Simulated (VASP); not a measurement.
# Si (Fd-3m) in VASP: a series of runs, part 2 of 2

VASP 6.6.1. Earlier steps stand in the parts before.

### 3 Single point, PBE+D3(BJ)

INCAR

```
PREC = Accurate
ENCUT = 500
EDIFF = 1E-6
ISMEAR = 0
SIGMA = 0.02
LREAL = F
LASPH = T
NELM = 120
ALGO = Normal
ISIF = 2
LWAVE = F
LCHARG = F
GGA = PE
IVDW = 12
NBANDS = 11
GGA_COMPAT = F
```

KPOINTS

```
regular mesh
0
Gamma
  12 12 12
```

POSCAR

```
Si
1.0
    0.0000000000      2.7107384814      2.7107384814
    2.7107384814      0.0000000000      2.7107384814
    2.7107384814      2.7107384814      0.0000000000
Si
2
Direct
    0.0000000000      0.0000000000      0.0000000000
    0.2500000000      0.2500000000      0.2500000000
```

Potentials or basis: VASP PAW PBE potentials, release 64 (Si).

The run is started by

```
> cat potpaw_PBE.64/Si/POTCAR > POTCAR
> mpirun -np 1 vasp_std > vasp.out
```

OUTCAR:

```text
PREC = Accurate
   ENCUT = 500
   EDIFF = 1E-6
   ISMEAR = 0
   LREAL = F
   LASPH = T
   NELM = 120
   ISIF = 2
   GGA = PE
   IVDW = 12
 IVDW          = 12

 ion  position               nearest neighbor table
   1  0.000  0.000  0.000-   2 2.35   2 2.35   2 2.35   2 2.35
   2  0.250  0.250  0.250-   1 2.35   1 2.35   1 2.35   1 2.35

  LATTYP: Found a face centered cubic cell.
 ALAT       =     5.4214769628

  Lattice vectors:

 A1 = (   0.0000000000,   2.7107384814,   2.7107384814)
 A2 = (   2.7107384814,   0.0000000000,   2.7107384814)
 A3 = (   2.7107384814,   2.7107384814,   0.0000000000)

Analysis of symmetry for initial positions (statically):
=====================================================================
 Subroutine PRICEL returns:
 Original cell was already a primitive cell.

 Routine SETGRP: Setting up the symmetry group for a
 face centered cubic supercell.

 Subroutine GETGRP returns: Found 48 space group operations
 (whereof 24 operations were pure point group operations)
 out of a pool of 48 trial point group operations.

The static configuration has the point symmetry T_d .
 The point group associated with its full space group is O_h .

Analysis of symmetry for dynamics (positions and initial velocities):
=====================================================================
 Subroutine PRICEL returns:
 Original cell was already a primitive cell.

 Routine SETGRP: Setting up the symmetry group for a
 face centered cubic supercell.

 Subroutine GETGRP returns: Found 48 space group operations
 (whereof 24 operations were pure point group operations)
 out of a pool of 48 trial point group operations.

The dynamic configuration has the point symmetry T_d .
 The point group associated with its full space group is O_h .

 Subroutine INISYM returns: Found 48 space group operations
 (whereof 24 operations are pure point group operations),
[... 120 lines left out ...]
   LORBIT       =      0    0 simple, 1 ext, 2 COOP (PROOUT), +10 PAW based schemes
   GGA     = PE    functional components
   LHFCALC =     F    Hartree Fock is set to
   AEXX    =    0.0000 exact exchange contribution
   IVDW    =    12    specifies the selected vdW correction
   LEPSILON=     F    determine dielectric tensor
   LRPA    =     F    only Hartree local field effects (RPA)
 non-spin polarized calculation
 Gauss-broadening in eV      SIGMA  =   0.02
  energy-cutoff  :      500.00
  volume of cell :       39.84
 maximum number of plane-waves:      1036
   NGX = 13   NGY = 13   NGZ = 13

 number of electron       8.0000001 magnetization

 Free energy of the ion-electron system (eV)
  ---------------------------------------------------
  ext. energy  EPLUGINS =         0.00000000
  ---------------------------------------------------
  free energy    TOTEN  =       -10.84190985 eV

  energy without entropy =      -10.84190985  energy(sigma->0) =      -10.84190985

 E-fermi :   6.0244     XC(G=0):  -9.4294

 val. band max:        5.8772132207   @ k =   0.0000   0.0000   0.0000
 cond. band min:       6.4409376243   @ k =   0.4167   0.4167   0.0000
 fundamental gap:      0.5637244036
 Fermi energy:         6.0243763941

 k-point     1 :       0.0000    0.0000    0.0000
  band No.  band energies     occupation
      1      -6.1153      2.00000
      2       5.8772      2.00000
      3       5.8772      2.00000
      4       5.8772      2.00000
      5       8.4452      0.00000
      6       8.4452      0.00000
      7       8.4452      0.00000
      8       9.3100      0.00000
      9      13.6000      0.00000
     10      13.6000      0.00000
     11      13.8571      0.00000
[... 309 lines left out ...]
 k-point    24 :      -0.4167    0.1667    0.0000
  band No.  band energies     occupation
      1      -3.4963      2.00000
      2      -0.9047      2.00000
      3       2.8778      2.00000
      4       4.2802      2.00000
      5       8.0685      0.00000
      6       9.9587      0.00000
      7      10.2767      0.00000
      8      13.8764      0.00000
      9      14.4601      0.00000
     10      14.6742      0.00000
     11      17.0718      0.00000

 [... further k-points ...]

------------------------ aborting loop because EDIFF is reached ----------------------------------------

 Edisp (eV)   -0.63150

 E8    (eV) :    -0.2619

  FORCE on cell =-STRESS in cart. coord.  units (eV):
  Direction    XX          YY          ZZ          XY          YZ          ZX
  --------------------------------------------------------------------------------------
  -------------------------------------------------------------------------------------
  Total      -0.01948    -0.01948    -0.01948    -0.00000    -0.00000    -0.00000
  in kB      -0.78351    -0.78351    -0.78351    -0.00000    -0.00000    -0.00000
  external pressure =       -0.78 kB  Pullay stress =        0.00 kB

 VOLUME and BASIS-vectors are now :
 -----------------------------------------------------------------------------
  energy-cutoff  :      500.00
  volume of cell :       39.84
      direct lattice vectors                 reciprocal lattice vectors
     0.000000000  2.710738481  2.710738481    -0.184451582  0.184451582  0.184451582
     2.710738481  0.000000000  2.710738481     0.184451582 -0.184451582  0.184451582
     2.710738481  2.710738481  0.000000000     0.184451582  0.184451582 -0.184451582

 POSITION                                       TOTAL-FORCE (eV/Angst)
 -----------------------------------------------------------------------------------
      0.00000      0.00000      0.00000        -0.000000     -0.000000     -0.000000
      1.35537      1.35537      1.35537         0.000000      0.000000      0.000000
 -----------------------------------------------------------------------------------
    total drift:                                0.000000      0.000000     -0.000000

  FREE ENERGIE OF THE ION-ELECTRON SYSTEM (eV)
  ---------------------------------------------------
  free  energy   TOTEN  =       -11.4734105888 eV

  energy  without entropy=      -11.4734105888  energy(sigma->0) =      -11.47341059
```

Run time: 18 s. Hardware: 1 thread of Intel Xeon 8481C, shared host; peak memory 0.17 GiB.

What came out:

```yaml
Free_energy: -11.4734 eV
Pressure: -0.1 GPa
Band_gap_on_the_k_mesh: 0.56 eV (least direct gap 2.57 eV)
Dispersion_energy_per_atom: -0.316 eV
```

### 4 Relaxation of cell and atoms, PBE+D3(BJ)

INCAR

```
SYSTEM = Si
ALGO = Normal ; EDIFF = 1E-7
EDIFFG = -0.002 ; ENCUT = 500
GGA = PE ; GGA_COMPAT = .False.
IBRION = 2 ; ISIF = 3
ISMEAR = 0 ; IVDW = 12
LASPH = .True. ; LCHARG = .False.
LREAL = .False. ; LWAVE = .False.
NELM = 120 ; NELMIN = 4
NSW = 100 ; PREC = Accurate
SIGMA = 0.02
```

KPOINTS

```
k-points
0
Gamma
  12 12 12
  0 0 0
```

POSCAR is that of step 3.

The run is started by

```
> cat potpaw_PBE.64/Si/POTCAR > POTCAR
> mpirun -np 1 vasp_std > vasp.out
```

Run time: 18 s. Hardware: 1 thread of Intel Xeon 8481C, shared host; peak memory 0.16 GiB.

It converged, with:

```
Free energy                           : -11.4734 eV
Relaxed volume                        : 19.90 Å³/atom
Relaxed cell                          : a = 3.832 Å, b = 3.832 Å, c = 3.832 Å, α = 60.00°, β = 60.00°, γ = 60.00°
Space group after relaxing (to 0.1 Å) : Fd-3m (No. 227)
Energy gained by relaxing             : 0.0 meV/atom
Ionic steps                           : 3
Pressure after relaxing               : 0.0 GPa
Band gap on the k mesh                : 0.56 eV (least direct gap 2.57 eV)
Dispersion energy per atom            : -0.316 eV
```

Final structure:
```yaml
crystal:
  lattice:
    - [0.00000, 2.70987, 2.70987]
    - [2.70987, 0.00000, 2.70987]
    - [2.70987, 2.70987, 0.00000]
  atoms:
    - { symbol: Si, position: [0.00000, 0.00000, 0.00000] }
    - { symbol: Si, position: [0.25000, 0.25000, 0.25000] }
```

Levels at points of the mesh, in eV from the valence-band top:
| k point | band 2 | band 3 | band 4 | band 5 | band 6 | band 7 |
| --- | --- | --- | --- | --- | --- | --- |
| (0.00, 0.00, 0.00) | 0.00 | 0.00 | 0.00 | 2.57 | 2.57 | 2.57 |
| (0.50, 0.00, 0.00) | -6.99 | -1.20 | -1.20 | 1.56 | 3.34 | 3.34 |
| (0.50, 0.50, 0.00) | -7.83 | -2.86 | -2.86 | 0.70 | 0.70 | 10.17 |

### 5 Summary

```csv
task,cell,k mesh,gap on the mesh (eV),pressure (GPa)
single point,"a = 3.834 Å, angles 60.0°, 2 atoms",10 × 10 × 10,0.57,-0.1
single point,"a = 3.834 Å, angles 60.0°, 2 atoms",12 × 12 × 12,0.56,-0.1
relaxation of cell and atoms,"relaxed from a = 3.834 Å, angles 60.0°, 2 atoms",12 × 12 × 12,0.56,0.0
```

Alike in all rows: level PBE+D3(BJ); potentials or basis VASP PAW PBE potentials, release 64 (Si); no spin polarisation; cutoff (eV) 500; smearing gaussian 0.02 eV.

Total energies depend on the potentials used, so only differences within one code and one set of settings carry meaning.
